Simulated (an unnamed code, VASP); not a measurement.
**One calculation of FeSnRu2S4, two programs**

```
CELL_PARAMETERS angstrom
0.00000 5.69851 0.00000
5.69851 0.00000 0.00000
2.84926 2.84926 -4.71765
ATOMIC_POSITIONS crystal
Fe 0.00000 0.00000 0.00000
Sn 0.50000 0.50000 0.00000
Ru 0.25000 0.75000 0.50000
Ru 0.75000 0.25000 0.50000
S 0.34614 0.34614 0.70923
S 0.65386 0.05537 0.29077
S 0.94463 0.94463 0.70923
S 0.05537 0.65386 0.29077
```

Alike in both runs: functional PBE; k mesh 4 × 4 × 4; no spin polarisation.

The unnamed code relaxed the structure, and its values are those at the end. VASP's run is a single point on that final structure, the one shown.

```csv
,VASP,unnamed code
version,VASP 6.6.1,unnamed code
potentials or method,"VASP PAW PBE potentials, release 64 (Fe, Sn_d, Ru_pv, S)",PAW plane waves
plane-wave cutoff (eV),600,420
occupations,"fermi-dirac, width 0.1 eV",fermi-dirac
valence electrons in the cell,74,86
```

|  | VASP | unnamed code | unnamed code less VASP |
| --- | --- | --- | --- |
| gap on the k mesh at the Fermi level (eV) | none | none | - |
| pressure (GPa) | 0.0 | 0.0 | -0.06 |
| rms of the force components (eV/Å) | 0.025 | 0.003 | -0.0214 |

A gap of «none» marks a metal or a gap that the smearing closes. VASP's potentials hold 74 valence electrons a cell and the unnamed code's 86, so a difference there can come from the potentials and not from the codes.

Time and hardware:

- unnamed code: 139 s of wall time on 1 thread of an Arm Neoverse V2, started by `dft run input.yaml --threads 1 --pin off --max-ram 2560MiB --backend cpu --events-out ev --progress --plain --runs-dir out`.

Each run was timed once on a shared host, so it is rough. The unnamed code's time covers its whole relaxation, of 12 steps. The unnamed code was a development build.
